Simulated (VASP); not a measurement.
# Mg16O16F (a cell with a defect) in VASP: single point with LDA

Aim: the single point of Mg16O16F (a cell with a defect) with LDA.

Everything below comes from runs of VASP 6.6.1. Logs are shortened: lines on timing, memory, paths and dates and some standing lists are left out, and cuts for length are marked.

## Step 1: The cell of the first run

The cell holds a defect, 33 atoms: a = 7.369 Å, b = 7.369 Å, c = 7.369 Å, α = 109.47°, β = 109.47°, γ = 109.47°.

## Step 2: Single point, LDA, collinear spin

File INCAR:

```
PREC = Accurate ; ENCUT = 520
EDIFF = 1E-6 ; ISMEAR = -1
SIGMA = 0.01 ; LREAL = Auto
LASPH = True ; NELM = 200
ALGO = Normal ; ISIF = 2
LWAVE = False ; LCHARG = False
ISPIN = 2 ; MAGMOM = 0 0 0 0 0 0 0 0 0 0 0 0 0 0 0 0 0.01 0.05 0.01 0.01 0.05 0.05 0 0 0.01 0 0.62 0 0.01 0 0 0.01 0.18
LORBIT = 11 ; NUPDOWN = 1.0
NBANDS = 94 ; GGA_COMPAT = False
```

File KPOINTS:

```
Automatic mesh
0
Gamma
  1 1 1
  0.25 0.25 0.25
```

File POSCAR:

```
Mg16O16F
1.0
   -4.2543812300      4.2543812300      4.2543812300
    4.2543812300     -4.2543812300      4.2543812300
    4.2543812300      4.2543812300     -4.2543812300
Mg O F
16 16 1
Direct
    0.0045242000      0.0051117100      0.0046863000
    0.0058801300      0.2570647700      0.7553295800
    0.0065990100      0.5063414800      0.5059414000
    0.0059063500      0.7557226900      0.2566390500
    0.2565388400      0.0064830200      0.7553265700
    0.2403290200      0.2409129500      0.5057183400
    0.2403532300      0.5060218700      0.2405026100
    0.2565043600      0.7557238600      0.0060774100
    0.5058443600      0.0071542200      0.5059916500
    0.5055960100      0.2409335500      0.2404922200
    0.5058212100      0.5063592600      0.0067573300
    0.5012309200      0.7710193100      0.7706401900
    0.7551726600      0.0064676200      0.2566642000
    0.7551810500      0.2570619800      0.0060274800
    0.7704832800      0.5018123500      0.7706420400
    0.7705062000      0.7710579400      0.5013859900
    0.0064718500      0.0070199500      0.5066395100
   -0.0141498100      0.2486814800      0.2482858300
    0.0064846700      0.5070541400      0.0066284000
    0.0286382100      0.7620102300      0.7616226500
    0.2480839100     -0.0135324100      0.2482299300
    0.2481204400      0.2486605500     -0.0139913300
    0.2587004500      0.5068211000      0.7550229500
    0.2587084300      0.7554196700      0.5063923600
    0.5064746900      0.0070001400      0.0065974200
    0.5062815500      0.2592746900      0.7550289700
    0.3927349900      0.3931945200      0.3928903200
    0.5062397200      0.7554193500      0.2588535900
    0.7614477600      0.0291631300      0.7615823800
    0.7548876200      0.2592832600      0.5064381500
    0.7548788500      0.5068323200      0.2588580800
    0.7614673800      0.7619958700      0.0287676700
    0.6516060300      0.6521673300      0.6517269300
```

Potentials or basis: VASP PAW LDA potentials, release 64 (Mg, O, F).

Launch:

```console
$ cat potpaw_LDA.64/Mg/POTCAR potpaw_LDA.64/O/POTCAR potpaw_LDA.64/F/POTCAR > POTCAR
$ mpirun -np 1 vasp_std > vasp.out
```

OUTCAR:

```text
PREC = Accurate
   ENCUT = 520
   EDIFF = 1E-6
   ISMEAR = -1
   LREAL = Auto
   LASPH = True
   NELM = 200
   ISIF = 2
   ISPIN = 2
   LORBIT = 11
   NUPDOWN = 1.0

 ion  position               nearest neighbor table
   1  0.005  0.005  0.005-  21 2.15  22 2.15  18 2.15  29 2.18  32 2.18  20 2.18  33 2.60  14 3.02
                             2 3.02  13 3.02   7 3.02   4 3.02   8 3.02   5 3.02   6 3.02  10 3.02
   2  0.006  0.257  0.755-  29 2.04  22 2.05  17 2.12  19 2.13  30 2.14  23 2.14  15 2.89   6 2.91
                             7 2.92  16 2.93   8 3.00   3 3.00  13 3.00  11 3.01   9 3.01   5 3.02
   3  0.007  0.506  0.506-  20 2.09  18 2.11  30 2.12  31 2.12  23 2.13  24 2.13  12 2.98   2 3.00
                             4 3.00   6 3.01   7 3.01  13 3.01  14 3.01   8 3.01   5 3.01  16 3.02
   4  0.006  0.756  0.257-  32 2.04  21 2.05  19 2.12  17 2.13  31 2.14  24 2.14  16 2.89   7 2.91
                             6 2.92  15 2.93  14 3.00   3 3.00   5 3.00   9 3.01  11 3.01   8 3.02
   5  0.257  0.006  0.755-  20 2.04  22 2.05  17 2.12  25 2.13  24 2.14  26 2.14  12 2.89   6 2.91
                            10 2.92  16 2.93   9 3.00  14 3.00   4 3.00  11 3.01   3 3.01   2 3.02
   6  0.240  0.241  0.506-  27 1.90  17 1.99  23 2.12  26 2.12  18 2.21  21 2.21   5 2.91   2 2.91
                            13 2.92   4 2.92   3 3.01   9 3.01   1 3.02  11 3.02  12 3.19  15 3.19
   7  0.240  0.506  0.241-  27 1.90  19 1.99  24 2.12  28 2.12  22 2.21  18 2.21   8 2.91   4 2.91
                            14 2.92   2 2.92   3 3.01  11 3.01   1 3.02   9 3.02  12 3.19  16 3.19
   8  0.257  0.756  0.006-  20 2.04  21 2.05  19 2.12  25 2.13  23 2.14  28 2.14  12 2.89   7 2.91
                            10 2.92  15 2.93   2 3.00  13 3.00  11 3.00   9 3.01   3 3.01   4 3.02
   9  0.506  0.007  0.506-  29 2.09  21 2.11  28 2.12  24 2.12  26 2.13  30 2.13  15 2.98   5 3.00
[... 10 lines left out ...]
                             7 2.92  12 2.93   5 3.00  11 3.00   4 3.00   3 3.01   9 3.01  13 3.02
  15  0.770  0.502  0.771-  33 1.88  19 1.99  26 2.10  30 2.10  32 2.24  20 2.24  14 2.89   2 2.89
                             4 2.93   8 2.93   9 2.98  11 3.02   3 3.02   1 3.03  10 3.19   6 3.19
  16  0.771  0.771  0.501-  33 1.88  17 1.99  31 2.10  28 2.10  29 2.24  20 2.24  13 2.89   4 2.89
                             2 2.93   5 2.93  11 2.98   9 3.02   3 3.02   1 3.03  10 3.19   7 3.19
  17  0.006  0.007  0.507-  16 1.99   6 1.99   5 2.12   2 2.12  13 2.13   4 2.13
  18  0.986  0.249  0.248-  13 2.05  14 2.05   3 2.11   1 2.15   7 2.21   6 2.21
  19  0.006  0.507  0.007-  15 1.99   7 1.99   8 2.12   4 2.12   2 2.13  14 2.13
  20  0.029  0.762  0.762-   8 2.04   5 2.04   3 2.09   1 2.18  15 2.24  16 2.24
  21  0.248  0.986  0.248-   8 2.05   4 2.05   9 2.11   1 2.15   6 2.21  10 2.21
  22  0.248  0.249  0.986-   5 2.05   2 2.05  11 2.11   1 2.15   7 2.21  10 2.21
  23  0.259  0.507  0.755-  12 2.10   6 2.12  11 2.12   3 2.13   8 2.14   2 2.14
  24  0.259  0.755  0.506-  12 2.10   7 2.12   9 2.12   3 2.13   5 2.14   4 2.14
  25  0.506  0.007  0.007-  12 1.99  10 1.99  13 2.12  14 2.12   5 2.13   8 2.13
  26  0.506  0.259  0.755-  15 2.10   6 2.12  11 2.12   9 2.13  14 2.14   5 2.14
  27  0.393  0.393  0.393-   6 1.90  10 1.90   7 1.90  33 1.91
  28  0.506  0.755  0.259-  16 2.10   7 2.12   9 2.12  11 2.13  13 2.14   8 2.14
  29  0.761  0.029  0.762-   2 2.04  14 2.04   9 2.09   1 2.18  16 2.24  12 2.24
  30  0.755  0.259  0.506-  15 2.10  10 2.12   3 2.12   9 2.13   2 2.14  13 2.14
  31  0.755  0.507  0.259-  16 2.10  10 2.12   3 2.12  11 2.13   4 2.14  14 2.14
  32  0.761  0.762  0.029-   4 2.04  13 2.04  11 2.09   1 2.18  15 2.24  12 2.24
  33  0.652  0.652  0.652-  16 1.88  15 1.88  12 1.88  27 1.91   1 2.60

  LATTYP: Found a body centered cubic cell.
 ALAT       =     8.5087624600

  Lattice vectors:

 A1 = (  -4.2543812300,   4.2543812300,   4.2543812300)
 A2 = (   4.2543812300,  -4.2543812300,   4.2543812300)
 A3 = (   4.2543812300,   4.2543812300,  -4.2543812300)

Analysis of symmetry for initial positions (statically):
=====================================================================
 Subroutine PRICEL returns:
 Original cell was already a primitive cell.

 Routine SETGRP: Setting up the symmetry group for a
 body centered cubic supercell.

 Subroutine GETGRP returns: Found  1 space group operations
 (whereof  1 operations were pure point group operations)
 out of a pool of 48 trial point group operations.

The static configuration has the point symmetry C_1 .

Analysis of symmetry for dynamics (positions and initial velocities):
=====================================================================
 Subroutine PRICEL returns:
 Original cell was already a primitive cell.

 Routine SETGRP: Setting up the symmetry group for a
 body centered cubic supercell.

 Subroutine GETGRP returns: Found  1 space group operations
 (whereof  1 operations were pure point group operations)
 out of a pool of 48 trial point group operations.

The dynamic configuration has the point symmetry C_1 .

Analysis of structural, dynamic, and magnetic symmetry:
[... 150 lines left out ...]
   LREAL  =      T    real-space projection
   EDIFFG = 0.1E-04   stopping-criterion for IOM
   NSW    =      0    number of steps for IOM
   IBRION =     -1    ionic relax: 0-MD 1-quasi-New 2-CG
   NFREE  =      0    steps in history (QN), initial steepest desc. (CG)
   ISIF   =      2    stress and relaxation
   ISYM   =      2    0-nonsym 1-usesym 2-fastsym
   POTIM  = 0.5000    time-step for ionic-motion
   TEBEG  =    0.0;   TEEND  =   0.0 temperature during run
   PSTRESS=    0.0 pullay stress
   NELECT =     135.0000    total number of electrons
   NUPDOWN=       1.0000    fix difference up-down
   EMIN   =  10.00;   EMAX   =-10.00  energy-range for DOS
   EFERMI =   0.00;   METHOD = LEGACY
   ISMEAR =    -1;   SIGMA  =   0.01  broadening in eV -4-tet -1-fermi 0-gaus
   EFERMI_NEDOS =   21; number of points for ismear=-14 and -15
   IALGO  =     38    algorithm
   IMIX   =      4    mixing-type and parameters
     AMIX     =   0.40;   BMIX     =  1.00
     AMIX_MAG =   1.60;   BMIX_MAG =  1.00
  volume/ion in A,a.u.               =       9.33        62.99
  Fermi-wavevector in a.u.,A,eV,Ry     =   1.243549  2.349967 21.040253  1.546415
  Thomas-Fermi vector in A             =   2.377855
   LORBIT       =     11    0 simple, 1 ext, 2 COOP (PROOUT), +10 PAW based schemes
   GGA     = CA    functional components
   LHFCALC =     F    Hartree Fock is set to
   AEXX    =    0.0000 exact exchange contribution
   IVDW    =     0    specifies the selected vdW correction
   LEPSILON=     F    determine dielectric tensor
   LRPA    =     F    only Hartree local field effects (RPA)
 spin polarized calculation
  energy-cutoff  :      520.00
  volume of cell :      308.01
 maximum number of plane-waves:      8280
 NGX is ok and might be reduce to    54

 number of electron     135.0000020 magnetization       1.0000013

 Free energy of the ion-electron system (eV)
  ---------------------------------------------------
  ext. energy  EPLUGINS =         0.00000000
  ---------------------------------------------------
  free energy    TOTEN  =      -215.20489330 eV

  energy without entropy =     -215.20489330  energy(sigma->0) =     -215.20489330

 E-fermi :   3.1316     XC(G=0): -11.5735

 val. band max:        3.2994020778   @ k =   0.2500   0.2500   0.2500
 cond. band min:       4.3739794129   @ k =   0.2500   0.2500   0.2500
 fundamental gap:      1.0745773351
 Fermi energy:         3.6305592796

 spin component 1

 k-point     1 :       0.2500    0.2500    0.2500
  band No.  band energies     occupation
      1     -20.3726      1.00000
      2     -13.8568      1.00000
      3     -13.6434      1.00000
      4     -13.6432      1.00000
      5     -13.4508      1.00000
      6     -13.0645      1.00000
[... 71 lines left out ...]
     78      12.1110      0.00000
     79      12.2637      0.00000
 Fermi energy:         3.1316188838

 spin component 2

 k-point     1 :       0.2500    0.2500    0.2500
  band No.  band energies     occupation
      1     -20.0873      1.00000
      2     -13.6337      1.00000
      3     -13.6335      1.00000
      4     -13.6213      1.00000
      5     -13.2729      1.00000
      6     -12.9229      1.00000
[... 71 lines left out ...]
     78      12.1181      0.00000
     79      12.2701      0.00000
 [bands above 79 left out]

------------------------ aborting loop because EDIFF is reached ----------------------------------------

  FORCE on cell =-STRESS in cart. coord.  units (eV):
  Direction    XX          YY          ZZ          XY          YZ          ZX
  --------------------------------------------------------------------------------------
  -------------------------------------------------------------------------------------
  Total       -7.3940692     -7.4020194     -7.3853360      2.1765138      2.1765676      2.1729839
  in kB      -38.4613825    -38.5027368    -38.4159553     11.3214698     11.3217493     11.3031083
  external PRESSURE =     -38.4600249 kB  Pullay stress =       0.0000000 kB

 VOLUME and BASIS-vectors are now :
 -----------------------------------------------------------------------------
  energy-cutoff  :      520.00
  volume of cell :      308.01
      direct lattice vectors                 reciprocal lattice vectors
    -4.254381230  4.254381230  4.254381230     0.000000000  0.117525904  0.117525904
     4.254381230 -4.254381230  4.254381230     0.117525904  0.000000000  0.117525904
     4.254381230  4.254381230 -4.254381230     0.117525904  0.117525904  0.000000000

 POSITION                                       TOTAL-FORCE (eV/Angst)
 -----------------------------------------------------------------------------------
      0.02244      0.01744      0.02106         0.013810      0.018370      0.015883
      4.28210      2.14482     -2.09479        -0.003544      0.035238     -0.033676
      4.27856      0.02637      0.02978         0.003697     -0.001573     -0.001348
      4.28184     -2.09816      2.14842        -0.001939     -0.034039      0.034358
      2.14961      4.27728     -2.09445         0.033538     -0.002494     -0.038972
      2.15400      2.14903     -0.10413        -0.034084     -0.031119      0.092678
[... 25 lines left out ...]
      0.12464      0.12014      6.35900         0.000923     -0.002625     -0.002583
      2.77508      2.77031      2.77405         0.051087      0.047273      0.049556
 -----------------------------------------------------------------------------------
    total drift:                                0.019848      0.018025      0.023594

  FREE ENERGIE OF THE ION-ELECTRON SYSTEM (eV)
  ---------------------------------------------------
  free  energy   TOTEN  =      -215.2048933008 eV

  energy  without entropy=     -215.2048933008  energy(sigma->0) =     -215.20489330

 total charge

# of ion       s       p       d       tot
------------------------------------------
    1        0.143   0.162   0.067   0.372
    2        0.157   0.191   0.082   0.430
    3        0.152   0.182   0.077   0.411
    4        0.157   0.191   0.082   0.430
    5        0.157   0.191   0.082   0.430
    6        0.163   0.201   0.088   0.452
[... 25 lines left out ...]
   32        1.532   3.527   0.000   5.059
   33        1.748   4.418   0.000   6.166
--------------------------------------------------
tot         28.786  63.823   1.311  93.919

 magnetization (x)

# of ion       s       p       d       tot
------------------------------------------
    1       -0.000  -0.000  -0.000  -0.001
    2        0.000   0.000   0.000   0.000
    3        0.000   0.000   0.000   0.000
    4        0.000   0.000   0.000   0.000
    5        0.000   0.000   0.000   0.000
    6       -0.001  -0.002   0.000  -0.003
[... 25 lines left out ...]
   32        0.000   0.011   0.000   0.012
   33        0.004   0.154   0.000   0.159
--------------------------------------------------
tot          0.013   0.852   0.002   0.867
```

Run time: 2.8 min. Hardware: 1 thread of Intel Xeon (Emerald Rapids), shared host; peak memory 0.38 GiB.

Results:

- Free energy: -215.2049 eV
- Pressure: -3.8 GPa
- Largest force: 0.104 eV/Å
- Net moment: 1.00 μB per cell
- Site moments: Mg -0.00, +0.00 (each value once); O +0.01, +0.04, +0.00, +0.54 (each value once); F +0.16 μB
- Valence electrons inside the program's atomic spheres: Mg 0.37, 0.43, 0.41, 0.45 (each value once); O 5.09, 5.05, 5.06, 5.01 (each value once); F 6.17

Forces in eV/Å, atoms in the order of the input:
```
Mg   0.014  0.018  0.016
Mg  -0.004  0.035 -0.034
Mg   0.004 -0.002 -0.001
Mg  -0.002 -0.034  0.034
Mg   0.034 -0.002 -0.039
Mg  -0.034 -0.031  0.093
Mg  -0.031  0.091 -0.031
Mg   0.034 -0.037 -0.002
Mg  -0.003 -0.005 -0.003
Mg   0.093 -0.032 -0.035
Mg  -0.001 -0.003  0.000
Mg  -0.077  0.028  0.029
Mg  -0.037 -0.003  0.034
Mg  -0.034  0.035 -0.004
Mg   0.029 -0.075  0.030
Mg   0.029  0.030 -0.077
O   -0.001  0.000 -0.004
O    0.004 -0.040 -0.036
O   -0.001 -0.003 -0.002
O   -0.002 -0.004  0.000
O   -0.038  0.010 -0.040
O   -0.036 -0.039  0.008
O    0.032  0.003 -0.013
O    0.032 -0.011  0.003
O   -0.004  0.002  0.002
O    0.003  0.032 -0.015
O   -0.027 -0.028 -0.026
O    0.003 -0.012  0.033
O    0.000 -0.002  0.000
O   -0.016  0.032  0.002
O   -0.014  0.001  0.032
O    0.001 -0.003 -0.003
F    0.051  0.047  0.050
```

Caveat: the k points lie up to 1.04 Å⁻¹ apart, too coarse for converged energies, forces and pressures; the total moment is fixed, so each spin has its own Fermi level and the state may be an excited one.
